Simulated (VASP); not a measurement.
The system is Na.

```xyz
4
Lattice="3.7004 0.0000 0.0000 -1.8502 3.2046 0.0000 0.0000 0.0000 12.5373" Properties=species:S:1:pos:R:3 pbc="T T T"
Na    1.8502    1.0682    9.4030
Na    0.0000    0.0000    6.2687
Na    0.0000    2.1364    3.1343
Na    0.0000    0.0000    0.0000
```

This isn't the form of Na at room conditions, which is bcc.

* Program: VASP 6.6.1
* Task: relaxation of cell and atoms
* Functional: PBEsol
* Potentials or basis: VASP PAW PBE potentials, release 64 (Na_pv)
* Cutoff: 600 eV
* k mesh: 8 × 8 × 3
* Occupations: fermi-dirac, width 0.05 eV
* Spin: no spin polarisation

At the start: pressure -0.1 GPa; volume 37.17 Å³/atom.

Q: How do energy, volume and symmetry change on relaxing?

A: Over 6 steps the energy falls by 4.9 meV/atom and the volume is 36.16 Å³/atom (-2.7 %); space group P6_3/mmc (No. 194, to 0.1 Å) before and after.

Step by step:
```tsv
step	energy change (eV)	largest force (eV/Å)	pressure (GPa)	volume (Å³)
1	0.0000	0.0000	-0.15	148.67
2	-0.0065	0.0000	-0.12	147.92
3	-0.0176	0.0000	-0.03	145.90
4	-0.0109	0.0000	0.22	141.68
5	-0.0194	0.0000	0.05	144.32
6	-0.0195	0.0000	0.03	144.64
```

Final structure:
```
CELL_PARAMETERS angstrom
3.73740 0.00000 0.00000
-1.86870 3.23668 0.00000
0.00000 0.00000 11.95713
ATOMIC_POSITIONS crystal
Na 0.66667 0.33333 0.75000
Na 0.00000 0.00000 0.50000
Na 0.33333 0.66667 0.25000
Na 0.00000 0.00000 0.00000
```

Caveat: the PAW data sets were made with another functional, which shifts forces and pressure a little.

The PBEsol cell relaxation behind this (4 atoms in its input) took 7.4 min of wall time on one MPI rank of Intel Xeon 8259CL. The command was `mpirun -np 1 vasp_std > vasp.out`. The host was shared with other jobs, which can slow a run.
